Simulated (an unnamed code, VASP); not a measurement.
GePbSe2: VASP beside the unnamed code

Contents of POSCAR:

```
GePbSe2
1.0
    4.1949806651      0.0000000000      0.0000000000
    0.0000000000      4.1949806651      0.0000000000
    0.0000000000      0.0000000000      5.9453812592
Ge Se Pb
1 2 1
Direct
    0.0000000000      0.0000000000      0.0000000000
    0.0000000000      0.0000000000      0.5000000000
    0.5000000000      0.5000000000      0.0000000000
    0.5000000000      0.5000000000      0.5000000000
```

The input INCAR.step1:

```
SYSTEM = GePbSe2
ALGO = Normal ; EDIFF = 1E-4
ENCUT = 520 ; GGA = PE
ISMEAR = 1 ; LASPH = .True.
LCHARG = .False. ; LREAL = .False.
LWAVE = .True. ; NBANDS = 28
NELM = 100 ; PREC = Accurate
SIGMA = 0.05
```

File INCAR.step2:

```
SYSTEM = GePbSe2
ALGO = Normal ; EDIFF = 1E-6
ENCUT = 520 ; ISIF = 2
ISMEAR = 1 ; ISTART = 1
LASPH = .True. ; LCHARG = .False.
LMIXTAU = .True. ; LREAL = .False.
LWAVE = .False. ; METAGGA = R2SCAN
NBANDS = 28 ; NELM = 100
PREC = Accurate ; SIGMA = 0.05
```

Contents of KPOINTS:

```
k-points
0
Gamma
  4 4 4
  0 0 0
```

Input for the unnamed code:

```yaml
crystal:
  lattice:
    - [4.1949806651, 0.0, 0.0]
    - [0.0, 4.1949806651, 0.0]
    - [0.0, 0.0, 5.9453812592]
  atoms:
    - { symbol: Ge, position: [0.0, 0.0, 0.0] }
    - { symbol: Se, position: [0.0, 0.0, 0.5] }
    - { symbol: Pb, position: [0.5, 0.5, 0.5] }
    - { symbol: Se, position: [0.5, 0.5, 0.0] }
kpoints:
  mp_grid: { grid: [4, 4, 4] }
hamiltonian:
  xc: r2scan
scf:
  occupations: { method: methfessel_paxton, width: 0.05 }
  n_extra_bands: 5
output:
  forces: true
  stress: true
  eigenvalues: true
```

Alike in both runs: task single point; functional r2SCAN; k mesh 4 × 4 × 4; occupations methfessel-paxton of order 1, width 0.05 eV; no spin polarisation.

|  | VASP | unnamed code |
| --- | --- | --- |
| version | VASP 6.6.1 | unnamed code |
| potentials or method | VASP PAW PBE potentials, release 64 (Ge_d, Se, Pb_d) | plane waves |
| plane-wave cutoff (eV) | 520 | 500 |
| valence electrons in the cell | 40 | 60 |

```csv
,VASP,unnamed code,unnamed code less VASP
pressure (GPa),-0.2,-0.2,-0.01
```

VASP's potentials were made for PBE, not for r2SCAN. The functional is the same, so the differences come from potentials, cutoffs and numerics. VASP's potentials hold 40 valence electrons a cell and the unnamed code's 60, so a difference there can come from the potentials and not from the codes.

Spin-orbit coupling is off throughout.

How long it took:

- unnamed code: 3.4 s of wall time on 4 threads (processor not recorded), started by `dft run input.yaml --threads 4 --pin off --max-ram 3686MiB --backend cpu --events-out ev --progress --plain --runs-dir out`.

Each run was timed once on a shared host, so it is rough. A run may also have computed things that aren't shown. The unnamed code was a development build. These times show the scale of the cost.
